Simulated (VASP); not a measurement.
Wanted: the native input for a VASP 6.6.1 run.

| Item | Value |
| --- | --- |
| Task | single point |
| Functional | PBE |
| Potentials or basis | VASP PAW PBE potentials, release 64 (Zr_sv, O) |
| Cutoff | 600 eV |
| k mesh | 6 × 6 × 4 |
| Occupations | gaussian, width 0.02 eV |
| Spin | no spin polarisation |
| Dipole correction | no |
| Further INCAR settings | ALGO = Normal; EDIFF = 1e-06; NBANDS = 33 |

The structure of ZrO2 lies in POSCAR:

```
ZrO2
1.0
    3.6207874530     -0.0305383340      0.0329516121
    0.0299492870      3.6203326983      0.0644607941
   -0.0430049474     -0.0906653908      5.2820787263
Zr O
2 4
Direct
    0.0044016668     -0.0090502031      0.0014706118
    0.5053402381      0.4904627572      0.5014735361
    0.0047563141      0.4907293128      0.1942234608
    0.0049134078      0.4906565241      0.6942237981
    0.5049564327     -0.0093162512      0.3087209080
    0.5048253680     -0.0092390395      0.8087205301
```

The input as run:

INCAR

```
PREC     = Accurate       # precision mode
ENCUT    = 600            # plane-wave cutoff, eV
EDIFF    = 1E-6           # SCF threshold, eV
ISMEAR   = 0              # smearing method
SIGMA    = 0.02           # smearing width, eV
LREAL    = False          # projectors in reciprocal space
LASPH    = True           # aspherical terms in the spheres
NELM     = 120            # most SCF steps
ALGO     = Normal         # electronic algorithm
ISIF     = 2              # what is computed and relaxed
LWAVE    = False          # write WAVECAR
LCHARG   = False          # write CHGCAR
GGA      = PE             # functional
NBANDS   = 33             # bands
GGA_COMPAT= False
```

KPOINTS

```
regular mesh
0
Gamma
  6 6 4
```

Potentials or basis: VASP PAW PBE potentials, release 64 (Zr_sv, O).

Run with:

```sh
$ cat potpaw_PBE.64/Zr_sv/POTCAR potpaw_PBE.64/O/POTCAR > POTCAR
$ mpirun -np 1 vasp_std > vasp.out
```

Results of the run:

```
Pressure               : 0.1 GPa
Largest force          : 0.021 eV/Å
Band gap on the k mesh : 4.05 eV (least direct gap 4.13 eV)
```

Wall time 3.5 min on 1 thread of Oxide Virtual Turin-like Processor, on a shared host, peak memory 0.26 GiB.
